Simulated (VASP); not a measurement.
Here is a VASP 6.6.1 calculation.

The input INCAR:

```
PREC = Accurate
ENCUT = 500
EDIFF = 1E-7
ISMEAR = -1
SIGMA = 0.08
LREAL = F
LASPH = T
NELM = 120
ALGO = Normal
ISIF = 3
LWAVE = F
LCHARG = F
GGA = PS
IBRION = 2
NSW = 60
EDIFFG = -0.005
PSTRESS = -12.0
GGA_COMPAT = F
NELMIN = 4
```

The input KPOINTS:

```
regular mesh
0
Gamma
  15 15 8
```

File POSCAR:

```
Al
1.0
    2.8614885621      0.0000000000      0.0000000000
   -1.4307442810      2.4781217874      0.0000000000
    0.0000000000      0.0000000000      4.6356114706
Al
2
Direct
    0.3333333333      0.6666666667      0.2500000000
    0.6666666667      0.3333333333      0.7500000000
```

Potentials or basis: VASP PAW PBE potentials, release 64 (Al).

Run with:

```console
$ cat potpaw_PBE.64/Al/POTCAR > POTCAR
$ mpirun -np 1 vasp_std > vasp.out
```

(1) Estimate the space group after relaxing (to 0.1 Å).

(2) What does it give for the relaxed volume?

(3) Predict the band gap on the k mesh.

(4) What does it give for the relaxed cell?

Results:

(1) P6_3/mmc (No. 194).

(2) 16.60 Å³/atom.

(3) zero (bands 3 and 4 overlap by 7.21 eV).

(4) a = 2.852 Å, b = 2.852 Å, c = 4.713 Å, α = 90.00°, β = 90.00°, γ = 120.00°.

Caveat: the cell is relaxed towards a set pressure, so the run minimises the enthalpy, not the energy; the PAW data sets were made with another functional, which shifts forces and pressure a little.

Timing: the PBEsol cell relaxation behind this (2 atoms in its input) needed 63 s (wall time) on one MPI rank of Intel Xeon 8481C. The host was shared with other jobs.
